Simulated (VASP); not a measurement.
Input of a VASP 6.6.1 run:

INCAR

```
ALGO     = Normal         # electronic algorithm
DIPOL    = 0.5 0.5 0.319
EDIFF    = 1E-6           # SCF threshold, eV
ENCUT    = 520            # plane-wave cutoff, eV
GGA      = PE             # functional
IDIPOL   = 3            
ISIF     = 2              # what is computed and relaxed
ISMEAR   = 0              # smearing method
ISPIN    = 2              # spin polarisation
LASPH    = True           # aspherical terms in the spheres
LCHARG   = True           # write CHGCAR
LDIPOL   = True         
LELF     = True           # ELF
LORBIT   = 11             # projections on sites
LREAL    = False          # projectors in reciprocal space
LVACPOTAV= True         
LVHAR    = True         
LWAVE    = False          # write WAVECAR
MAGMOM   = 0 0 0 0 0 0 0 0 2 # initial moments
NBANDS   = 32             # bands
NELM     = 150            # most SCF steps
PREC     = Accurate       # precision mode
SIGMA    = 0.05           # smearing width, eV
```

The input KPOINTS:

```
k-points
0
Gamma
  9 5 1
```

File POSCAR:

```
Si4C5
1.0
    3.0920147294      0.0000000000      0.0000000000
    0.0000000000      5.0738209150      0.0000000000
    0.0000000000      0.0000000000     18.9686857271
Si C
4 5
Direct
    0.0000000000      0.9954360478      0.2108738611
    0.5000000000      0.4954360478      0.2579297184
    0.5000000000      0.9936728437      0.3565277199
    0.0000000000      0.4650509218      0.3853429993
    0.0000000000      0.6195639522      0.2108738611
    0.5000000000      0.1195639522      0.2579297184
    0.5000000000      0.6250367736      0.3569005385
    0.0000000000      0.1238202484      0.3937376492
    0.3333333333      0.7904869151      0.4384955211
```

Potentials or basis: VASP PAW PBE potentials, release 64 (Si, C).

The run is started by

```sh
$ cat potpaw_PBE.64/Si/POTCAR potpaw_PBE.64/C/POTCAR > POTCAR
$ mpirun -np 1 vasp_std > vasp.out
```

Q: Predict the net moment.

A: 0.05 μB per cell.

Q: Estimate the largest force.

A: 3.383 eV/Å.

Forces on the atoms (eV/Å):
```
Si  -0.107 -2.045  1.894
Si  -0.231  0.948 -3.122
Si   0.840  1.013 -0.849
Si   0.713  2.074  2.575
C   -0.042  1.119  1.479
C    0.178  0.224 -0.839
C    0.057 -0.203 -0.897
C    0.209 -1.742 -0.261
C   -1.616 -1.388  0.020
```

The PBE single point behind this (9 atoms in its input) took 12 min (wall time) on one MPI rank of Intel Xeon 8259CL. The host was shared, so the time is rough.
